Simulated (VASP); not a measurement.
Write the native input for VASP 6.6.1 that does the following.

```yaml
Task: single point
Functional: PBE
Potentials_or_basis: VASP PAW PBE potentials, release 64 (N, As_d, La)
Cutoff: 700 eV
k_mesh: 5 × 5 × 5
Occupations: fermi-dirac, width 0.1 eV
Spin: no spin polarisation
Dipole_correction: no
Further_INCAR_settings: ALGO = Normal; EDIFF = 1e-06; NBANDS = 58
```

The structure of LaAsN4 lies in POSCAR:

```
LaAsN4
1.0
   -3.6293090000      3.6293090000      3.2364960000
    3.6293090000     -3.6293090000      3.2364960000
    3.6293090000      3.6293090000     -3.2364960000
N As La
8 2 2
Direct
    0.5144973526      0.3277889426      0.1867084099
    0.0777889426      0.3910805327      0.3132915901
    0.1410805327      0.3277889426      0.8132915901
    0.0777889426      0.7644973526      0.6867084099
    0.2355026474      0.9222110574      0.3132915901
    0.6722110574      0.4855026474      0.8132915901
    0.6089194673      0.9222110574      0.6867084099
    0.6722110574      0.8589194673      0.1867084099
    0.5000000000      0.5000000000      0.0000000000
    0.2500000000      0.7500000000      0.5000000000
    0.0000000000      0.0000000000      0.0000000000
    0.7500000000      0.2500000000      0.5000000000
```

These files were run (other wordings do the same):

INCAR

```
SYSTEM = LaAsN4
ALGO = Normal ; EDIFF = 1E-6
ENCUT = 700 ; GGA = PE
GGA_COMPAT = .FALSE. ; ISIF = 2
ISMEAR = -1 ; LASPH = .TRUE.
LCHARG = .FALSE. ; LMAXMIX = 6
LREAL = .FALSE. ; LWAVE = .FALSE.
NBANDS = 58 ; NELM = 200
PREC = Accurate ; SIGMA = 0.1
```

KPOINTS

```
k-points
0
G
  5 5 5
  0 0 0
```

Potentials or basis: VASP PAW PBE potentials, release 64 (N, As_d, La).

Launch:

```console
$ cat potpaw_PBE.64/N/POTCAR potpaw_PBE.64/As_d/POTCAR potpaw_PBE.64/La/POTCAR > POTCAR
$ mpirun -np 1 vasp_std > vasp.out
```

Results of the run:

```json
{
  "Pressure": "17.0 GPa",
  "Largest force": "0.096 eV/Å",
  "Band gap on the k mesh": "zero (bands 46 and 47 overlap by 0.26 eV)"
}
```

Caveat: the cell stands under pressure; spin-orbit coupling is left out, which moves the levels of the heavy elements.

Run time: 8.4 min on 1 thread of Intel(R) Xeon(R) Platinum 8559C (Emerald Rapids), on a shared host, peak memory 0.51 GiB.
